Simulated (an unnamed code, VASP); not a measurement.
## Ga3C in VASP and in the unnamed code

File INCAR:

```
SYSTEM = Ga3C
ALGO = Normal
EDIFF = 1E-7
EDIFFG = -0.01
ENCUT = 600
GGA = PE
GGA_COMPAT = .False.
IBRION = 2
ISIF = 3
ISMEAR = 0
LASPH = .True.
LCHARG = .False.
LREAL = .False.
LWAVE = .False.
NELM = 120
NELMIN = 4
NSW = 100
PREC = Accurate
SIGMA = 0.1
```

File KPOINTS:

```
k-points
0
Gamma
  12 12 12
  0 0 0
```

The input POSCAR:

```
Ga3C
1.0
    4.2388494484      0.0000000000      0.0000000000
    0.0000000000      4.2388494484      0.0000000000
    0.0000000000      0.0000000000      4.2388494484
Ga C
3 1
Direct
    0.5000000000      0.0000000000      0.0000000000
    0.0000000000      0.5000000000      0.0000000000
    0.0000000000      0.0000000000      0.5000000000
    0.0000000000      0.0000000000      0.0000000000
```

Input for the unnamed code:

```yaml
crystal:
  lattice:
    - [4.2388494484, 0.0, 0.0]
    - [0.0, 4.2388494484, 0.0]
    - [0.0, 0.0, 4.2388494484]
  atoms:
    - { symbol: Ga, position: [0.5, 0.0, 0.0] }
    - { symbol: Ga, position: [0.0, 0.5, 0.0] }
    - { symbol: Ga, position: [0.0, 0.0, 0.5] }
    - { symbol: C, position: [0.0, 0.0, 0.0] }
basis:
  ecutwfc: 420
kpoints:
  mp_grid: { grid: [12, 12, 12] }
hamiltonian:
  xc: pbe
scf:
  occupations: { method: gaussian, width: 0.1 }
output:
  forces: true
  stress: true
  eigenvalues: true
relax:
  adjacent_minimum: "off"
  f_tol: 0.01
  max_steps: 80
  cell: { stress_tol: 0.05 }
```

Alike in both runs: task relaxation of cell and atoms; functional PBE; k mesh 12 × 12 × 12; occupations gaussian, width 0.1 eV; no spin polarisation.

|  | VASP | unnamed code |
| --- | --- | --- |
| version | VASP 6.6.1 | unnamed code |
| potentials or method | VASP PAW PBE potentials, release 64 (Ga_d, C) | scalar-relativistic, plane waves, PAW |
| plane-wave cutoff (eV) | 600 | 420 |
| valence electrons in the cell | 43 | 43 |

The unnamed code gave:

```
gap on the k mesh at the Fermi level, each at its own relaxed structure (eV)  : none
relaxed volume (Å³/atom)                                                      : 20.45
relaxed length of the cell vector where the two differ most in proportion (Å) : 4.341
```

**Question.** Estimate VASP's values.

**Answer.** gap on the k mesh at the Fermi level, each at its own relaxed structure (eV): none; relaxed volume (Å³/atom): 20.49; relaxed length of the cell vector where the two differ most in proportion (Å): 4.343.

A gap of «none» marks a metal or a gap that the smearing closes.

How long it took:

- unnamed code: 70 s of wall time on 1 thread of an Intel Xeon Platinum 8259CL (Skylake/Cascade Lake), started by `dft run input.yaml --threads 1 --pin off --max-ram 2560MiB --backend cpu --events-out ev --progress --plain --runs-dir out`.

Each time is that of a single run on a host shared with other jobs, which can slow it. The unnamed code's time covers its whole relaxation, of 5 steps. The unnamed code was a development build. These times show the scale of the cost.
